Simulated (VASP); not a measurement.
# TaN (P6_3mc) in VASP: notebook

Runs on TaN. Level: r2SCAN. Tasks: single point.

All numbers are computed with VASP 6.6.1; they aren't measurements. Logs are shortened: lines on timing, memory, paths and dates and some standing lists are left out, and cuts for length are marked.

## Step 1: The cell of the first run

It takes space group P6_3mc (No. 186, hexagonal). Conventional cell: a = 3.181 Å, b = 3.181 Å, c = 6.018 Å, α = 90.00°, β = 90.00°, γ = 120.00°. Ta (site symmetry 3m) has 4 N at 1.96 to 2.11 Å within 2.6 Å. N (site symmetry 3m) has 4 Ta at 1.96 to 2.11 Å within 2.6 Å.

## Step 2: Single point, r2SCAN (biaxial strain in the a-b plane: +1.5 %, then relaxed in part)

Contents of POSCAR:

```
TaN
1.0
    3.1814757656      0.0000000000      0.0000000000
   -1.5907378828      2.7552388346      0.0000000000
    0.0000000000      0.0000000000      6.0175347819
Ta N
2 2
Direct
    0.3333333333      0.6666666667      0.0292612513
    0.6666666667      0.3333333333      0.5292612513
    0.3333333333      0.6666666667      0.3557387487
    0.6666666667      0.3333333333      0.8557387487
```

Contents of INCAR.step1:

```
PREC = Accurate
ENCUT = 520
ISMEAR = 0
SIGMA = 0.1
LREAL = False
LASPH = True
NELM = 100
NBANDS = 24
GGA = PE
ALGO = Normal
EDIFF = 1E-4
LWAVE = True
LCHARG = False
```

Contents of INCAR.step2:

```
PREC = Accurate
ENCUT = 520
EDIFF = 1E-6
ISMEAR = 0
SIGMA = 0.1
LREAL = False
LASPH = True
NELM = 100
ALGO = Normal
ISIF = 2
LWAVE = False
LCHARG = True
METAGGA = R2SCAN
LMIXTAU = True
LELF = True
LVHAR = True
NBANDS = 24
ISTART = 1
```

Contents of KPOINTS:

```
Automatic mesh
0
Gamma
  18 18 10
```

Potentials or basis: VASP PAW PBE potentials, release 64 (Ta_pv, N).

The run is started by

```
$ cat potpaw_PBE.64/Ta_pv/POTCAR potpaw_PBE.64/N/POTCAR > POTCAR
$ cp INCAR.step1 INCAR
$ mpirun -np 1 vasp_std > vasp.out
$ cp INCAR.step2 INCAR
$ mpirun -np 1 vasp_std > vasp.out
```

OUTCAR:

```text
PREC = Accurate
   ENCUT = 520
   EDIFF = 1E-6
   ISMEAR = 0
   LREAL = False
   LASPH = True
   NELM = 100
   ISIF = 2
   METAGGA = R2SCAN
   ISTART = 1

 ion  position               nearest neighbor table
   1  0.333  0.667  0.029-   3 1.96   4 2.11   4 2.11   4 2.11   2 3.53   2 3.53   2 3.53   2 3.53
                             2 3.53   2 3.53
   2  0.667  0.333  0.529-   4 1.96   3 2.11   3 2.11   3 2.11   1 3.53   1 3.53   1 3.53   1 3.53
                             1 3.53   1 3.53
   3  0.333  0.667  0.356-   1 1.96   2 2.11   2 2.11   2 2.11
   4  0.667  0.333  0.856-   2 1.96   1 2.11   1 2.11   1 2.11

  LATTYP: Found a hexagonal cell.
 ALAT       =     3.1814757656
 C/A-ratio  =     1.8914287662

  Lattice vectors:

 A1 = (   3.1814757656,   0.0000000000,   0.0000000000)
 A2 = (  -1.5907378828,   2.7552388346,   0.0000000000)
 A3 = (   0.0000000000,   0.0000000000,   6.0175347819)

Analysis of symmetry for initial positions (statically):
=====================================================================
 Subroutine PRICEL returns:
 Original cell was already a primitive cell.

 Routine SETGRP: Setting up the symmetry group for a
 hexagonal supercell.

 Subroutine GETGRP returns: Found 12 space group operations
 (whereof  6 operations were pure point group operations)
 out of a pool of 24 trial point group operations.

The static configuration has the point symmetry C_3v.
 The point group associated with its full space group is C_6v.

Analysis of symmetry for dynamics (positions and initial velocities):
=====================================================================
 Subroutine PRICEL returns:
 Original cell was already a primitive cell.

 Routine SETGRP: Setting up the symmetry group for a
 hexagonal supercell.

 Subroutine GETGRP returns: Found 12 space group operations
 (whereof  6 operations were pure point group operations)
 out of a pool of 24 trial point group operations.

The dynamic configuration has the point symmetry C_3v.
 The point group associated with its full space group is C_6v.

 Subroutine INISYM returns: Found 12 space group operations
 (whereof  6 operations are pure point group operations),
 and found     1 'primitive' translations

----------------------------------------------------------------------------------------

                                     Primitive cell

  volume of cell :      52.7481

  direct lattice vectors                    reciprocal lattice vectors
[... 91 lines left out ...]
   EDIFF  = 0.1E-05   stopping-criterion for ELM
   LREAL  =      F    real-space projection
   EDIFFG = 0.1E-04   stopping-criterion for IOM
   NSW    =      0    number of steps for IOM
   IBRION =     -1    ionic relax: 0-MD 1-quasi-New 2-CG
   NFREE  =      0    steps in history (QN), initial steepest desc. (CG)
   ISIF   =      2    stress and relaxation
   ISYM   =      2    0-nonsym 1-usesym 2-fastsym
   POTIM  = 0.5000    time-step for ionic-motion
   TEBEG  =    0.0;   TEEND  =   0.0 temperature during run
   PSTRESS=    0.0 pullay stress
   NELECT =      32.0000    total number of electrons
   NUPDOWN=      -1.0000    fix difference up-down
   EMIN   =  10.00;   EMAX   =-10.00  energy-range for DOS
   EFERMI =   0.00;   METHOD = LEGACY
   ISMEAR =     0;   SIGMA  =   0.10  broadening in eV -4-tet -1-fermi 0-gaus
   EFERMI_NEDOS =   21; number of points for ismear=-14 and -15
   IALGO  =     38    algorithm
   IMIX   =      4    mixing-type and parameters
     AMIX     =   0.40;   BMIX     =  1.00
     AMIX_MAG =   1.60;   BMIX_MAG =  1.00
  volume/ion in A,a.u.               =      13.19        88.99
  Fermi-wavevector in a.u.,A,eV,Ry     =   1.385871  2.618916 26.131855  1.920637
  Thomas-Fermi vector in A             =   2.510240
   LORBIT       =      0    0 simple, 1 ext, 2 COOP (PROOUT), +10 PAW based schemes
   METAGGA = R2SCAN    functional components
   LHFCALC =     F    Hartree Fock is set to
   AEXX    =    0.0000 exact exchange contribution
   IVDW    =     0    specifies the selected vdW correction
   LEPSILON=     F    determine dielectric tensor
   LRPA    =     F    only Hartree local field effects (RPA)
 non-spin polarized calculation
 Gauss-broadening in eV      SIGMA  =   0.10
  energy-cutoff  :      520.00
  volume of cell :       52.75
 maximum number of plane-waves:      1448
 NGX is ok and might be reduce to    24

 number of electron      32.0000003 magnetization

 Free energy of the ion-electron system (eV)
  ---------------------------------------------------
  ext. energy  EPLUGINS =         0.00000000
  ---------------------------------------------------
  free energy    TOTEN  =      -119.08822233 eV

  energy without entropy =     -119.08432637  energy(sigma->0) =     -119.08627435

 E-fermi :   6.4975     XC(G=0): -12.9318

 val. band max:        6.4934245538   @ k =   0.3333   0.3333   0.0000
 cond. band min:       6.5073796728   @ k =   0.0556   0.0000   0.1000
 fundamental gap:      0.0139551190
 Fermi energy:         6.4974950190

 k-point     1 :       0.0000    0.0000    0.0000
  band No.  band energies     occupation
      1     -30.5647      2.00000
      2     -30.1946      2.00000
      3     -29.9719      2.00000
      4     -29.9719      2.00000
      5     -29.9388      2.00000
      6     -29.9388      2.00000
[... 637 lines left out ...]
     23      11.8121      0.00000
     24      12.6508      0.00000

 [... further k-points ...]

------------------------ aborting loop because EDIFF is reached ----------------------------------------

  FORCE on cell =-STRESS in cart. coord.  units (eV):
  Direction    XX          YY          ZZ          XY          YZ          ZX
  --------------------------------------------------------------------------------------
  -------------------------------------------------------------------------------------
  Total       -1.3989906     -1.3989906      0.5242725      0.0000000     -0.0000000      0.0000000
  in kB      -42.4931480    -42.4931480     15.9243312      0.0000000     -0.0000000      0.0000000
  external PRESSURE =     -23.0206550 kB  Pullay stress =       0.0000000 kB

 VOLUME and BASIS-vectors are now :
 -----------------------------------------------------------------------------
  energy-cutoff  :      520.00
  volume of cell :       52.75
      direct lattice vectors                 reciprocal lattice vectors
     3.181475766  0.000000000  0.000000000     0.314319540  0.181472471  0.000000000
    -1.590737883  2.755238835  0.000000000     0.000000000  0.362944942  0.000000000
     0.000000000  0.000000000  6.017534782     0.000000000  0.000000000  0.166181009

 POSITION                                       TOTAL-FORCE (eV/Angst)
 -----------------------------------------------------------------------------------
     -0.00000      1.83683      0.17608        -0.000000      0.000000     -0.040398
      1.59074      0.91841      3.18485         0.000000     -0.000000     -0.040398
     -0.00000      1.83683      2.14067        -0.000000      0.000000      0.040398
      1.59074      0.91841      5.14944        -0.000000      0.000000      0.040398
 -----------------------------------------------------------------------------------
    total drift:                               -0.000000      0.000000     -0.000738

  FREE ENERGIE OF THE ION-ELECTRON SYSTEM (eV)
  ---------------------------------------------------
  free  energy   TOTEN  =      -119.0882223264 eV

  energy  without entropy=     -119.0843263740  energy(sigma->0) =     -119.08627435
```

OSZICAR.step1:

```text
N       E                     dE             d eps       ncg     rms          rms(c)
DAV:   1     0.271183076729E+03    0.27118E+03   -0.17532E+04 10656   0.137E+03
DAV:   2    -0.363234134416E+02   -0.30751E+03   -0.29320E+03 12896   0.398E+02
DAV:   3    -0.500950102693E+02   -0.13772E+02   -0.13574E+02 13304   0.823E+01
DAV:   4    -0.502693406766E+02   -0.17433E+00   -0.17403E+00 12320   0.980E+00
DAV:   5    -0.502720788358E+02   -0.27382E-02   -0.27363E-02 13832   0.102E+00    0.335E+01
DAV:   6    -0.437152256910E+02    0.65569E+01   -0.31355E+01 12736   0.359E+01    0.131E+01
DAV:   7    -0.434182317513E+02    0.29699E+00   -0.18108E+00 12568   0.900E+00    0.896E+00
DAV:   8    -0.433705473152E+02    0.47684E-01   -0.24202E-01 13416   0.383E+00    0.142E+00
DAV:   9    -0.433623381421E+02    0.82092E-02   -0.26028E-02 13056   0.990E-01    0.227E-01
DAV:  10    -0.433623236378E+02    0.14504E-04   -0.14412E-03 13048   0.325E-01    0.717E-02
DAV:  11    -0.433623156881E+02    0.79498E-05   -0.84181E-05  8400   0.694E-02
   1 F= -.43362316E+02 E0= -.43360169E+02  d E =-.429258E-02
```

It took 16 min on 1 thread of Intel Xeon 8259CL, shared host; peak memory 0.36 GiB.

What came out:

| Property | Result |
| --- | --- |
| Free energy | -119.0882 eV |
| Pressure | -2.3 GPa |
| Largest force | 0.040 eV/Å |
| Band gap on the k mesh | zero (bands 16 and 17 overlap by 0.46 eV) |

Forces on the atoms (eV/Å):
```
Ta   0.000  0.000 -0.040
Ta   0.000  0.000 -0.040
N    0.000  0.000  0.040
N    0.000  0.000  0.040
```

Stress tensor (GPa, compression positive):
```
-4.25  0.00  0.00
 0.00 -4.25  0.00
 0.00  0.00  1.59
```

Levels at points of the mesh, in eV from the Fermi level:
```csv
k point,band 14,band 15,band 16,band 17,band 18,band 19
"(0.00, 0.00, 0.00)",-4.97,-0.84,-0.73,0.10,0.10,2.23
"(0.50, 0.00, 0.00)",-4.09,-2.30,-0.69,1.19,2.22,2.72
"(0.00, 0.00, 0.50)",-5.49,0.26,0.26,1.00,1.00,1.00
"(0.50, 0.00, 0.50)",-5.21,-0.95,-0.95,1.57,1.57,3.22
```

Caveat: the cell differs from its parent crystal (biaxial strain in the a-b plane: +1.5 %, then relaxed in part); the stress differs along the axes, from -4 to 2 GPa; the PAW data sets were made with another functional, which shifts forces and pressure a little; spin-orbit coupling is left out, which moves the levels of the heavy elements.

## Step 3: Single point, r2SCAN (biaxial strain in the a-b plane: +3.0 %)

Contents of POSCAR:

```
TaN
1.0
    3.2284926489      0.0000000000      0.0000000000
   -1.6142463244      2.7959566498      0.0000000000
    0.0000000000      0.0000000000      5.9772935292
Ta N
2 2
Direct
    0.3333333333      0.6666666667      0.0292612513
    0.6666666667      0.3333333333      0.5292612513
    0.3333333333      0.6666666667      0.3557387487
    0.6666666667      0.3333333333      0.8557387487
```

Contents of INCAR.step1:

```
  ALGO = Normal
  EDIFF = 1E-4
  ENCUT = 520
  GGA = PE
  ISMEAR = 0
  LASPH = True
  LCHARG = False
  LREAL = False
  LWAVE = True
  NBANDS = 24
  NELM = 60
  PREC = Accurate
  SIGMA = 0.1
```

Contents of INCAR.step2:

```
  ALGO = Normal
  EDIFF = 1E-6
  ENCUT = 520
  ISIF = 2
  ISMEAR = 0
  ISTART = 1
  LASPH = True
  LCHARG = False
  LMIXTAU = True
  LREAL = False
  LWAVE = False
  METAGGA = R2SCAN
  NBANDS = 24
  NELM = 60
  PREC = Accurate
  SIGMA = 0.1
```

Contents of KPOINTS:

```
k-points
0
Gamma
  18 18 10
```

Potentials or basis: VASP PAW PBE potentials, release 64 (Ta_pv, N).

The run is started by

```
$ cat potpaw_PBE.64/Ta_pv/POTCAR potpaw_PBE.64/N/POTCAR > POTCAR
$ cp INCAR.step1 INCAR
$ mpirun -np 1 vasp_std > vasp.out
$ cp INCAR.step2 INCAR
$ mpirun -np 1 vasp_std > vasp.out
```

Wall time 4.8 min (1 thread of Intel Xeon 6975P-C (Granite Rapids), shared host); peak memory 0.36 GiB.

It converged, with:

```yaml
Free_energy: -119.0125 eV
Pressure: -6.5 GPa
Largest_force: 0.414 eV/Å
Band_gap_on_the_k_mesh: zero (bands 16 and 17 overlap by 0.50 eV)
```

Forces in eV/Å, atoms in the order of the input:
```
Ta   0.000  0.000 -0.414
Ta   0.000  0.000 -0.414
N    0.000  0.000  0.414
N    0.000  0.000  0.414
```

Stress tensor (GPa, compression positive):
```
-10.58   0.00   0.00
  0.00 -10.58   0.00
  0.00   0.00   1.73
```

Levels at points of the mesh, in eV from the Fermi level:
```csv
k point,band 13,band 14,band 15,band 16,band 17,band 18,band 19,band 20
"(0.00, 0.00, 0.00)",-4.94,-4.94,-0.84,-0.79,0.02,0.02,2.12,2.12
"(0.50, 0.00, 0.00)",-5.18,-4.08,-2.24,-0.68,1.25,2.15,2.60,3.06
"(0.00, 0.00, 0.50)",-5.48,-5.48,0.30,0.30,0.95,0.95,0.95,0.95
"(0.50, 0.00, 0.50)",-5.21,-5.21,-0.87,-0.87,1.60,1.60,3.02,3.02
```

Caveat: the cell differs from its parent crystal (biaxial strain in the a-b plane: +3.0 %); the stress differs along the axes, from -11 to 2 GPa; the PAW data sets were made with another functional, which shifts forces and pressure a little; spin-orbit coupling is left out, which moves the levels of the heavy elements.

## Step 4: Single point, r2SCAN (biaxial strain in the a-b plane: +4.5 %, then relaxed in part)

Contents of POSCAR:

```
TaN
1.0
    3.2755095321      0.0000000000      0.0000000000
   -1.6377547660      2.8366744651      0.0000000000
    0.0000000000      0.0000000000      5.8792531290
Ta N
2 2
Direct
    0.3333333333      0.6666666667      0.0252614438
    0.6666666667      0.3333333333      0.5252614438
    0.3333333333      0.6666666667      0.3597385562
    0.6666666667      0.3333333333      0.8597385562
```

Contents of INCAR.step1:

```
SYSTEM = TaN
ALGO = Normal
EDIFF = 1E-4
ENCUT = 520
GGA = PE
ISMEAR = 0
LASPH = .TRUE.
LCHARG = .FALSE.
LREAL = .FALSE.
LWAVE = .TRUE.
NBANDS = 24
NELM = 80
PREC = Accurate
SIGMA = 0.1
```

Contents of INCAR.step2:

```
SYSTEM = TaN
ALGO = Normal
EDIFF = 1E-6
ENCUT = 520
ISIF = 2
ISMEAR = 0
ISTART = 1
LASPH = .TRUE.
LCHARG = .FALSE.
LMIXTAU = .TRUE.
LREAL = .FALSE.
LWAVE = .FALSE.
METAGGA = R2SCAN
NBANDS = 24
NELM = 80
PREC = Accurate
SIGMA = 0.1
```

Contents of KPOINTS:

```
k-points
0
G
  18 18 10
  0 0 0
```

The run is started by

```
$ cat potpaw_PBE.64/Ta_pv/POTCAR potpaw_PBE.64/N/POTCAR > POTCAR
$ cp INCAR.step1 INCAR
$ mpirun -np 1 vasp_std > vasp.out
$ cp INCAR.step2 INCAR
$ mpirun -np 1 vasp_std > vasp.out
```

Wall time 4.5 min (1 thread of Intel Xeon 6975P-C (Granite Rapids), shared host); peak memory 0.36 GiB.

The run converged. Its results:

| Property | Result |
| --- | --- |
| Free energy | -118.9094 eV |
| Pressure | -8.3 GPa |
| Largest force | 0.044 eV/Å |
| Band gap on the k mesh | zero (bands 16 and 17 overlap by 0.87 eV) |

Forces on the atoms (eV/Å):
```
Ta   0.000  0.000 -0.044
Ta   0.000  0.000 -0.044
N    0.000  0.000  0.044
N    0.000  0.000  0.044
```

Stress tensor (GPa, compression positive):
```
-13.11   0.00   0.00
  0.00 -13.11   0.00
  0.00   0.00   1.42
```

Levels at points of the mesh, in eV from the Fermi level:
```
           k point  band 14  band 15  band 16  band 17  band 18  band 19
(0.00, 0.00, 0.00)    -5.22    -0.83    -0.49    -0.07    -0.07     2.03
(0.50, 0.00, 0.00)    -4.27    -2.05    -0.76     1.13     1.91     2.60
(0.00, 0.00, 0.50)    -5.74     0.54     0.54     0.93     0.93     0.93
(0.50, 0.00, 0.50)    -5.34    -0.72    -0.72     1.53     1.53     2.73
```

Caveat: the cell differs from its parent crystal (biaxial strain in the a-b plane: +4.5 %, then relaxed in part); the stress differs along the axes, from -13 to 1 GPa; the PAW data sets were made with another functional, which shifts forces and pressure a little; spin-orbit coupling is left out, which moves the levels of the heavy elements.

## Step 5: Single point, r2SCAN (biaxial strain in the a-b plane: +1.5 %)

Contents of POSCAR:

```
TaN
1.0
    3.1814757656      0.0000000000      0.0000000000
   -1.5907378828      2.7552388346      0.0000000000
    0.0000000000      0.0000000000      6.0320752418
Ta N
2 2
Direct
    0.3333333333      0.6666666667      0.0312820972
    0.6666666667      0.3333333333      0.5312820972
    0.3333333333      0.6666666667      0.3537179028
    0.6666666667      0.3333333333      0.8537179028
```

Contents of INCAR.step1:

```
PREC = Accurate
ENCUT = 520
ISMEAR = 0
SIGMA = 0.1
LREAL = F
LASPH = T
NELM = 100
NBANDS = 24
GGA = PE
ALGO = Normal
EDIFF = 1E-4
LWAVE = T
LCHARG = F
```

Contents of INCAR.step2:

```
PREC = Accurate
ENCUT = 520
EDIFF = 1E-6
ISMEAR = 0
SIGMA = 0.1
LREAL = F
LASPH = T
NELM = 100
ALGO = Normal
ISIF = 2
LWAVE = F
LCHARG = T
METAGGA = R2SCAN
LMIXTAU = T
LELF = T
LVHAR = T
NBANDS = 24
ISTART = 1
```

Contents of KPOINTS:

```
Automatic mesh
0
Gamma
  18 18 10
```

The run is started by

```
$ cat potpaw_PBE.64/Ta_pv/POTCAR potpaw_PBE.64/N/POTCAR > POTCAR
$ cp INCAR.step1 INCAR
$ mpirun -np 1 vasp_std > vasp.out
$ cp INCAR.step2 INCAR
$ mpirun -np 1 vasp_std > vasp.out
```

Run time: 5 min. Hardware: 1 thread of Intel Xeon 6975P-C (Granite Rapids), shared host; peak memory 0.35 GiB.

It converged, with:

- Free energy: -119.0772 eV
- Pressure: -2.6 GPa
- Largest force: 0.507 eV/Å
- Band gap on the k mesh: zero (bands 16 and 17 overlap by 0.33 eV)

Forces on the atoms (eV/Å):
```
Ta   0.000  0.000 -0.507
Ta   0.000  0.000 -0.507
N    0.000  0.000  0.507
N    0.000  0.000  0.507
```

Stress tensor (GPa, compression positive):
```
-5.73  0.00  0.00
 0.00 -5.73  0.00
 0.00  0.00  3.53
```

Levels at points of the mesh, in eV from the Fermi level:
| k point | band 12 | band 13 | band 14 | band 15 | band 16 | band 17 | band 18 | band 19 | band 20 | band 21 |
| --- | --- | --- | --- | --- | --- | --- | --- | --- | --- | --- |
| (0.00, 0.00, 0.00) | -5.78 | -4.81 | -4.81 | -0.94 | -0.85 | 0.10 | 0.10 | 2.24 | 2.24 | 2.76 |
| (0.50, 0.00, 0.00) | -6.01 | -5.15 | -3.98 | -2.38 | -0.65 | 1.28 | 2.31 | 2.66 | 3.36 | 3.80 |
| (0.00, 0.00, 0.50) | -5.36 | -5.36 | -5.36 | 0.15 | 0.15 | 0.98 | 0.98 | 0.98 | 0.98 | 4.72 |
| (0.50, 0.00, 0.50) | -5.84 | -5.15 | -5.15 | -0.99 | -0.99 | 1.64 | 1.64 | 3.28 | 3.28 | 4.60 |

Caveat: the cell differs from its parent crystal (biaxial strain in the a-b plane: +1.5 %); the stress differs along the axes, from -6 to 4 GPa; the PAW data sets were made with another functional, which shifts forces and pressure a little; spin-orbit coupling is left out, which moves the levels of the heavy elements.

## Step 6: The runs side by side

```tsv
cell	gap on the mesh (eV)	pressure (GPa)	largest force (eV/Å)
a = 3.181, b = 3.181, c = 6.018 Å, angles 90.0, 90.0, 120.0°, 4 atoms, atomic positions A	none	-2.3	0.04
a = 3.228, b = 3.228, c = 5.977 Å, angles 90.0, 90.0, 120.0°, 4 atoms, atomic positions A	none	-6.5	0.41
a = 3.276, b = 3.276, c = 5.879 Å, angles 90.0, 90.0, 120.0°, 4 atoms, atomic positions B	none	-8.3	0.04
a = 3.181, b = 3.181, c = 6.032 Å, angles 90.0, 90.0, 120.0°, 4 atoms, atomic positions C	none	-2.6	0.51
```

Alike in all rows: task single point; level r2SCAN; potentials or basis VASP PAW PBE potentials, release 64 (Ta_pv, N); no spin polarisation; k mesh 18 × 18 × 10; cutoff (eV) 520; smearing gaussian 0.1 eV.

Caveats: the PAW data sets were made with another functional, which shifts forces and pressure a little; spin-orbit coupling is left out, which moves the levels of the heavy elements; the stress differs along the axes, from -4 to 2 GPa (at least some runs); the stress differs along the axes, from -11 to 2 GPa (at least some runs); the stress differs along the axes, from -13 to 1 GPa (at least some runs); the stress differs along the axes, from -6 to 4 GPa (at least some runs).

Total energies depend on the potentials used, so only differences within one code and one set of settings carry meaning.

The gap in the log of VASP goes by the Fermi energy; the results here count the filled bands.